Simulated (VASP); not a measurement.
# GaCo (Pm-3m) in VASP: a series of runs

Runs on GaCo. Level: LDA. Tasks: single point.

Program: VASP 6.6.1. These are calculated values, not measurements. Logs are shortened: lines on timing, memory, paths and dates and some standing lists are left out, and cuts for length are marked.

## Step 1: The cell of the first run

It takes space group Pm-3m (No. 221, cubic). The conventional cell has a = 2.878 Å, b = 2.878 Å, c = 2.878 Å, α = 90.00°, β = 90.00°, γ = 90.00°. Ga (site symmetry m-3m) has 8 Co at 2.49 Å and 6 Ga at 2.88 Å within 3.3 Å. Co (site symmetry m-3m) has 8 Ga at 2.49 Å and 6 Co at 2.88 Å within 3.3 Å.

## Step 2: Single point, LDA, collinear spin, ferromagnetic start

INCAR

```
SYSTEM = GaCo
  ALGO = Normal
  EDIFF = 1E-6
  ENCUT = 600
  GGA = CA
  GGA_COMPAT = .False.
  ISIF = 2
  ISMEAR = -1
  ISPIN = 2
  LASPH = .True.
  LCHARG = .False.
  LMAXMIX = 4
  LORBIT = 11
  LREAL = .False.
  LWAVE = .False.
  MAGMOM = 0 2.5
  NBANDS = 22
  NELM = 200
  PREC = Accurate
  SIGMA = 0.1
```

KPOINTS

```
k-points
0
Gamma
  5 5 5
  0 0 0
```

POSCAR

```
GaCo
1.0
    2.8780000000      0.0000000000      0.0000000000
    0.0000000000      2.8780000000      0.0000000000
    0.0000000000      0.0000000000      2.8780000000
Ga Co
1 1
Direct
    0.5000000000      0.5000000000      0.5000000000
    0.0000000000      0.0000000000      0.0000000000
```

Potentials or basis: VASP PAW LDA potentials, release 64 (Ga_d, Co).

Launch:

```sh
cat potpaw_LDA.64/Ga_d/POTCAR potpaw_LDA.64/Co/POTCAR > POTCAR
mpirun -np 1 vasp_std > vasp.out
```

OUTCAR:

```text
SYSTEM = GaCo
   EDIFF = 1E-6
   ENCUT = 600
   GGA = CA
   ISIF = 2
   ISMEAR = -1
   ISPIN = 2
   LASPH = .True.
   LORBIT = 11
   LREAL = .False.
   NELM = 200
   PREC = Accurate

 ion  position               nearest neighbor table
   1  0.500  0.500  0.500-   2 2.49   2 2.49   2 2.49   2 2.49   2 2.49   2 2.49   2 2.49   2 2.49

   2  0.000  0.000  0.000-   1 2.49   1 2.49   1 2.49   1 2.49   1 2.49   1 2.49   1 2.49   1 2.49

  LATTYP: Found a simple cubic cell.
 ALAT       =     2.8780000000

  Lattice vectors:

 A1 = (   2.8780000000,   0.0000000000,   0.0000000000)
 A2 = (   0.0000000000,   2.8780000000,   0.0000000000)
 A3 = (   0.0000000000,   0.0000000000,   2.8780000000)

Analysis of symmetry for initial positions (statically):
=====================================================================
 Subroutine PRICEL returns:
 Original cell was already a primitive cell.

 Routine SETGRP: Setting up the symmetry group for a
 simple cubic supercell.

 Subroutine GETGRP returns: Found 48 space group operations
 (whereof 48 operations were pure point group operations)
 out of a pool of 48 trial point group operations.

The static configuration has the point symmetry O_h .

Analysis of symmetry for dynamics (positions and initial velocities):
=====================================================================
 Subroutine PRICEL returns:
 Original cell was already a primitive cell.

 Routine SETGRP: Setting up the symmetry group for a
 simple cubic supercell.

 Subroutine GETGRP returns: Found 48 space group operations
 (whereof 48 operations were pure point group operations)
 out of a pool of 48 trial point group operations.

The dynamic configuration has the point symmetry O_h .

Analysis of structural, dynamic, and magnetic symmetry:
=====================================================================
 Subroutine PRICEL returns:
 Original cell was already a primitive cell.

 Routine SETGRP: Setting up the symmetry group for a
 simple cubic supercell.

 Subroutine GETGRP returns: Found 48 space group operations
 (whereof 48 operations were pure point group operations)
 out of a pool of 48 trial point group operations.

The overall configuration has the point symmetry O_h .

 Subroutine INISYM returns: Found 48 space group operations
 (whereof 48 operations are pure point group operations),
 and found     1 'primitive' translations

----------------------------------------------------------------------------------------

                                     Primitive cell

  volume of cell :      23.8381

  direct lattice vectors                    reciprocal lattice vectors
     2.878000000  0.000000000  0.000000000     0.347463516  0.000000000  0.000000000
     0.000000000  2.878000000  0.000000000     0.000000000  0.347463516  0.000000000
     0.000000000  0.000000000  2.878000000     0.000000000  0.000000000  0.347463516

  length of vectors
     2.878000000  2.878000000  2.878000000     0.347463516  0.347463516  0.347463516

  position of ions in fractional coordinates (direct lattice)
     0.500000000  0.500000000  0.500000000
     0.000000000  0.000000000  0.000000000

  ion indices of the primitive-cell ions
   primitive index   ion index
                 1           1
                 2           2

----------------------------------------------------------------------------------------

 KPOINTS: k-points

Automatic generation of k-mesh.
 Grid dimensions read from file:
 generate k-points for:    5    5    5

 Generating k-lattice:

  Cartesian coordinates                     Fractional coordinates (reciprocal lattice)
     0.069492703  0.000000000  0.000000000     0.200000000  0.000000000  0.000000000
     0.000000000  0.069492703  0.000000000     0.000000000  0.200000000  0.000000000
     0.000000000  0.000000000  0.069492703     0.000000000  0.000000000  0.200000000

  Length of vectors
     0.069492703  0.069492703  0.069492703

  Shift w.r.t. Gamma in fractional coordinates (k-lattice)
     0.000000000  0.000000000  0.000000000

 Subroutine IBZKPT returns following result:
 ===========================================

 Found     10 irreducible k-points:

 Following reciprocal coordinates:
            Coordinates               Weight
  0.000000  0.000000  0.000000      1.000000
  0.200000  0.000000  0.000000      6.000000
  0.400000  0.000000  0.000000      6.000000
  0.200000  0.200000  0.000000     12.000000
  0.400000  0.200000  0.000000     24.000000
  0.400000  0.400000  0.000000     12.000000
  0.200000  0.200000  0.200000      8.000000
  0.400000  0.200000  0.200000     24.000000
  0.400000  0.400000  0.200000     24.000000
  0.400000  0.400000  0.400000      8.000000
   k-points           NKPTS =     10   k-points in BZ     NKDIM =     10   number of bands    NBANDS=     22
   number of dos      NEDOS =    301   number of ions     NIONS =      2
   total plane-waves  NPLWV =  13824
   dimension x,y,z NGX =    24 NGY =   24 NGZ =   24
   dimension x,y,z NGXF=    48 NGYF=   48 NGZF=   48
   ions per type =               1   1
   NGX,Y,Z   is equivalent  to a cutoff of  13.86, 13.86, 13.86 a.u.
   NGXF,Y,Z  is equivalent  to a cutoff of  27.73, 27.73, 27.73 a.u.
 SYSTEM =  GaCo
   PREC   = accura    normal or accurate (medium, high low for compatibility)
   ISTART =      0    job   : 0-new  1-cont  2-samecut
   ICHARG =      2    charge: 1-file 2-atom 10-const
   ISPIN  =      2    spin polarized calculation?
   LNONCOLLINEAR =      F non collinear calculations
   LSORBIT =      F    spin-orbit coupling
   LASPH  =      T    aspherical Exc in radial PAW
   ENCUT  =  600.0 eV  44.10 Ry    6.64 a.u.   5.75  5.75  5.75*2*pi/ulx,y,z
   NELM   =    200;   NELMIN=  2; NELMDL= -5     # of ELM steps
   EDIFF  = 0.1E-05   stopping-criterion for ELM
   LREAL  =      F    real-space projection
   EDIFFG = 0.1E-04   stopping-criterion for IOM
   NSW    =      0    number of steps for IOM
   IBRION =     -1    ionic relax: 0-MD 1-quasi-New 2-CG
   NFREE  =      0    steps in history (QN), initial steepest desc. (CG)
   ISIF   =      2    stress and relaxation
   ISYM   =      2    0-nonsym 1-usesym 2-fastsym
   POTIM  = 0.5000    time-step for ionic-motion
   TEBEG  =    0.0;   TEEND  =   0.0 temperature during run
   PSTRESS=    0.0 pullay stress
   NELECT =      22.0000    total number of electrons
   NUPDOWN=      -1.0000    fix difference up-down
   EMIN   =  10.00;   EMAX   =-10.00  energy-range for DOS
   EFERMI =   0.00;   METHOD = LEGACY
   ISMEAR =    -1;   SIGMA  =   0.10  broadening in eV -4-tet -1-fermi 0-gaus
   EFERMI_NEDOS =   21; number of points for ismear=-14 and -15
   IALGO  =     38    algorithm
   IMIX   =      4    mixing-type and parameters
     AMIX     =   0.40;   BMIX     =  1.00
     AMIX_MAG =   1.60;   BMIX_MAG =  1.00
  volume/ion in A,a.u.               =      11.92        80.43
  Fermi-wavevector in a.u.,A,eV,Ry     =   1.593890  3.012015 34.565389  2.540484
  Thomas-Fermi vector in A             =   2.692049
   LORBIT       =     11    0 simple, 1 ext, 2 COOP (PROOUT), +10 PAW based schemes
   GGA     = CA    functional components
   LHFCALC =     F    Hartree Fock is set to
   AEXX    =    0.0000 exact exchange contribution
   IVDW    =     0    specifies the selected vdW correction
   LEPSILON=     F    determine dielectric tensor
   LRPA    =     F    only Hartree local field effects (RPA)
 spin polarized calculation
  energy-cutoff  :      600.00
  volume of cell :       23.84
 maximum number of plane-waves:       808
 NGX is ok and might be reduce to    24

 number of electron      22.0000018 magnetization      -0.0031317

 number of electron      22.0000018 magnetization       0.0014332

 Free energy of the ion-electron system (eV)
  ---------------------------------------------------
  ext. energy  EPLUGINS =         0.00000000
  ---------------------------------------------------
  free energy    TOTEN  =       -12.49954032 eV

  energy without entropy =      -12.46929282  energy(sigma->0) =      -12.48441657

 E-fermi :   9.4858     XC(G=0): -13.5391

 val. band max:        8.9100383092   @ k =   0.4000   0.4000   0.4000
 cond. band min:       9.5083206469   @ k =   0.4000   0.4000   0.0000
 fundamental gap:      0.5982823377
 Fermi energy:         9.4857563933

 spin component 1

 k-point     1 :       0.0000    0.0000    0.0000
  band No.  band energies     occupation
      1      -5.7319      1.00000
      2      -5.7319      1.00000
      3      -5.3893      1.00000
      4      -5.3893      1.00000
      5      -5.3893      1.00000
      6      -2.5472      1.00000
[... 14 lines left out ...]
     21      34.6101      0.00000
     22      34.6101      0.00000

 k-point     2 :       0.2000    0.0000    0.0000
  band No.  band energies     occupation
      1      -5.7132      1.00000
      2      -5.6396      1.00000
      3      -5.4234      1.00000
      4      -5.4234      1.00000
      5      -5.3814      1.00000
      6      -1.7918      1.00000
[... 14 lines left out ...]
     21      30.2426      0.00000
     22      34.2167      0.00000

 k-point     3 :       0.4000    0.0000    0.0000
  band No.  band energies     occupation
      1      -5.6829      1.00000
      2      -5.5006      1.00000
      3      -5.4780      1.00000
      4      -5.4780      1.00000
      5      -5.3687      1.00000
      6       0.4098      1.00000
[... 14 lines left out ...]
     21      35.1495      0.00000
     22      36.8484      0.00000
[... 126 lines left out ...]
 k-point     9 :       0.4000    0.4000    0.2000
  band No.  band energies     occupation
      1      -5.6602      1.00000
      2      -5.5414      1.00000
      3      -5.5413      1.00000
      4      -5.4711      1.00000
      5      -5.2799      1.00000
      6       3.1110      1.00000
[... 14 lines left out ...]
     21      35.4342      0.00000
     22      36.5458      0.00000

 k-point    10 :       0.4000    0.4000    0.4000
  band No.  band energies     occupation
      1      -5.6378      1.00000
      2      -5.6205      1.00000
      3      -5.6205      1.00000
      4      -5.2747      1.00000
      5      -5.2747      1.00000
      6       4.3422      1.00000
[... 14 lines left out ...]
     21      41.1005      0.00000
     22      42.2363      0.00000
 Fermi energy:         9.4857563933

 spin component 2

 k-point     1 :       0.0000    0.0000    0.0000
  band No.  band energies     occupation
      1      -5.7319      1.00000
      2      -5.7319      1.00000
      3      -5.3893      1.00000
      4      -5.3893      1.00000
      5      -5.3893      1.00000
      6      -2.5472      1.00000
[... 14 lines left out ...]
     21      34.6104      0.00000
     22      34.6104      0.00000

 k-point     2 :       0.2000    0.0000    0.0000
  band No.  band energies     occupation
      1      -5.7132      1.00000
      2      -5.6396      1.00000
      3      -5.4234      1.00000
      4      -5.4234      1.00000
      5      -5.3814      1.00000
      6      -1.7918      1.00000
[... 14 lines left out ...]
     21      30.2428      0.00000
     22      34.2168      0.00000

 k-point     3 :       0.4000    0.0000    0.0000
  band No.  band energies     occupation
      1      -5.6830      1.00000
      2      -5.5006      1.00000
      3      -5.4781      1.00000
      4      -5.4781      1.00000
      5      -5.3688      1.00000
      6       0.4099      1.00000
[... 14 lines left out ...]
     21      35.1497      0.00000
     22      36.8485      0.00000
[... 126 lines left out ...]
 k-point     9 :       0.4000    0.4000    0.2000
  band No.  band energies     occupation
      1      -5.6602      1.00000
      2      -5.5414      1.00000
      3      -5.5413      1.00000
      4      -5.4712      1.00000
      5      -5.2800      1.00000
      6       3.1111      1.00000
[... 14 lines left out ...]
     21      35.4342      0.00000
     22      36.5459      0.00000

 k-point    10 :       0.4000    0.4000    0.4000
  band No.  band energies     occupation
      1      -5.6379      1.00000
      2      -5.6205      1.00000
      3      -5.6205      1.00000
      4      -5.2747      1.00000
      5      -5.2747      1.00000
      6       4.3425      1.00000
[... 14 lines left out ...]
     21      41.1005      0.00000
     22      42.2359      0.00000

------------------------ aborting loop because EDIFF is reached ----------------------------------------

  FORCE on cell =-STRESS in cart. coord.  units (eV):
  Direction    XX          YY          ZZ          XY          YZ          ZX
  --------------------------------------------------------------------------------------
  -------------------------------------------------------------------------------------
  Total       -1.9336328     -1.9336328     -1.9336328      0.0000000      0.0000000      0.0000000
  in kB     -129.9607535   -129.9607535   -129.9607535      0.0000000      0.0000000      0.0000000
  external PRESSURE =    -129.9607535 kB  Pullay stress =       0.0000000 kB

 VOLUME and BASIS-vectors are now :
 -----------------------------------------------------------------------------
  energy-cutoff  :      600.00
  volume of cell :       23.84
      direct lattice vectors                 reciprocal lattice vectors
     2.878000000  0.000000000  0.000000000     0.347463516  0.000000000  0.000000000
     0.000000000  2.878000000  0.000000000     0.000000000  0.347463516  0.000000000
     0.000000000  0.000000000  2.878000000     0.000000000  0.000000000  0.347463516

 POSITION                                       TOTAL-FORCE (eV/Angst)
 -----------------------------------------------------------------------------------
      1.43900      1.43900      1.43900         0.000000      0.000000      0.000000
      0.00000      0.00000      0.00000         0.000000      0.000000      0.000000
 -----------------------------------------------------------------------------------
    total drift:                                0.000000      0.000000     -0.000000

  FREE ENERGIE OF THE ION-ELECTRON SYSTEM (eV)
  ---------------------------------------------------
  free  energy   TOTEN  =       -12.4995403221 eV

  energy  without entropy=      -12.4692928225  energy(sigma->0) =      -12.48441657

 total charge

# of ion       s       p       d       tot
------------------------------------------
    1        0.858   0.891  10.050  11.799
    2        0.388   0.447   7.532   8.367
--------------------------------------------------
tot          1.246   1.338  17.582  20.166

 magnetization (x)

# of ion       s       p       d       tot
------------------------------------------
    1       -0.000  -0.000  -0.000  -0.000
    2        0.000  -0.000   0.001   0.001
--------------------------------------------------
tot         -0.000  -0.000   0.001   0.001
```

Wall time 12 s (1 thread of Intel Xeon 8481C, shared host); peak memory 0.14 GiB.

What came out:

```
Free energy                                           : -12.4995 eV
Pressure                                              : -13.0 GPa
Band gap on the k mesh                                : zero (filled and empty bands overlap)
Net moment                                            : 0.00 μB per cell
Valence electrons inside the program's atomic spheres : Ga 11.80; Co 8.37
```

Levels at points of the mesh, in eV from the Fermi level:
Spin up:
```tsv
k point	band 9	band 10	band 11	band 12	band 13	band 14
(0.00, 0.00, 0.00)	-0.68	-0.68	-0.68	5.19	5.19	5.19
```
Spin down:
| k point | band 9 | band 10 | band 11 | band 12 | band 13 | band 14 |
| --- | --- | --- | --- | --- | --- | --- |
| (0.00, 0.00, 0.00) | -0.68 | -0.68 | -0.68 | 5.19 | 5.19 | 5.19 |

Caveat: the k points lie up to 0.44 Å⁻¹ apart, too coarse for converged energies and pressures of a metal; the moments typed at the start vanished in this run.

(Part 1 of 2 ends here.)

The gap in the log of VASP goes by the Fermi energy; the results here count the filled bands.